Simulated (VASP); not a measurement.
A run of VASP 6.6.1 is set up as follows.

The input INCAR:

```
PREC = Accurate
ENCUT = 600
EDIFF = 1E-6
ISMEAR = 0
SIGMA = 0.1
LREAL = F
LASPH = T
NELM = 120
ALGO = Normal
ISIF = 2
LWAVE = F
LCHARG = F
GGA = CA
NBANDS = 16
GGA_COMPAT = F
```

Contents of KPOINTS:

```
Automatic mesh
0
Gamma
  8 8 8
```

File POSCAR:

```
TiN
1.0
    0.0000000000      2.0864398281      2.0864398281
    2.0864398281      0.0000000000      2.0864398281
    2.0864398281      2.0864398281      0.0000000000
Ti N
1 1
Direct
    0.0000000000      0.0000000000      0.0000000000
    0.5000000000      0.5000000000      0.5000000000
```

Potentials or basis: VASP PAW LDA potentials, release 64 (Ti_sv, N).

The run is started by

```sh
$ cat potpaw_LDA.64/Ti_sv/POTCAR potpaw_LDA.64/N/POTCAR > POTCAR
$ mpirun -np 1 vasp_std > vasp.out
```

(1) What does it give for the pressure?

(2) Estimate the band gap on the k mesh.

## Answers

(1) 0.9 GPa.

(2) zero (an odd number of electrons rules out a gap without spin polarisation).

Caveat: an odd number of electrons without spin polarisation forces a metal; a magnetic or distorted state may lie lower.

Timing: the LDA single point behind this (2 atoms in its input) needed 10 s of wall time on one MPI rank of Intel Xeon (Emerald Rapids). The host was shared with other jobs, which can slow a run.
